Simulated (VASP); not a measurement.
Input of a VASP 6.6.1 run:

Contents of INCAR:

```
SYSTEM = MnB4W
PREC     = Accurate       ! precision mode
ENCUT    = 500            ! plane-wave cutoff, eV
EDIFF    = 1E-6           ! SCF threshold, eV
ISMEAR   = 0              ! smearing method
SIGMA    = 0.1            ! smearing width, eV
LREAL    = .False.        ! projectors in reciprocal space
LASPH    = .True.         ! aspherical terms in the spheres
NELM     = 200            ! most SCF steps
ALGO     = Normal         ! electronic algorithm
ISIF     = 2              ! what is computed and relaxed
LWAVE    = .False.        ! write WAVECAR
LCHARG   = .False.        ! write CHGCAR
ISPIN    = 2              ! spin polarisation
MAGMOM   = 1.77 0 0 0 0 0 ! initial moments
LORBIT   = 11             ! projections on sites
LMAXMIX  = 4              ! l up to which the mixer works
GGA      = PE             ! functional
NBANDS   = 32             ! bands
GGA_COMPAT= .False.
```

KPOINTS

```
Automatic mesh
0
Gamma
  12 12 6
  0 0 0
```

The input POSCAR:

```
MnB4W
1.0
    3.0091027627      0.0000000000      0.0000000000
   -1.5045513813      2.6059594351      0.0000000000
    0.0000000000      0.0000000000      6.3092816108
Mn B W
1 4 1
Direct
    0.0000000000      0.0000000000      0.0000000000
    0.6666666667      0.3333333333      0.7639682239
    0.6666666667      0.3333333333      0.2360317761
    0.3333333333      0.6666666667      0.7639682239
    0.3333333333      0.6666666667      0.2360317761
    0.0000000000      0.0000000000      0.5000000000
```

Potentials or basis: VASP PAW PBE potentials, release 64 (Mn_pv, B, W_sv).

Launch:

```sh
$ cat potpaw_PBE.64/Mn_pv/POTCAR potpaw_PBE.64/B/POTCAR potpaw_PBE.64/W_sv/POTCAR > POTCAR
$ mpirun -np 1 vasp_std > vasp.out
```

Q: What does it give for the site moments?

A: Mn +2.11; B -0.00; W -0.06 μB.

Q: Predict the largest force.

A: 0.008 eV/Å.

Q: Estimate the net moment.

A: 2.06 μB per cell.

Forces on the atoms (eV/Å):
```
Mn   0.000  0.000  0.000
B    0.000  0.000  0.008
B    0.000  0.000 -0.008
B    0.000  0.000  0.008
B    0.000  0.000 -0.008
W    0.000  0.000  0.000
```

Caveat: a cell with one magnetic atom can't hold antiferromagnetic order, which such compounds often take.

Run time: the PBE single point behind this (6 atoms in its input) took 6.3 min of wall time on one MPI rank of virtual AMD Turin. The host was shared, so the time is rough.
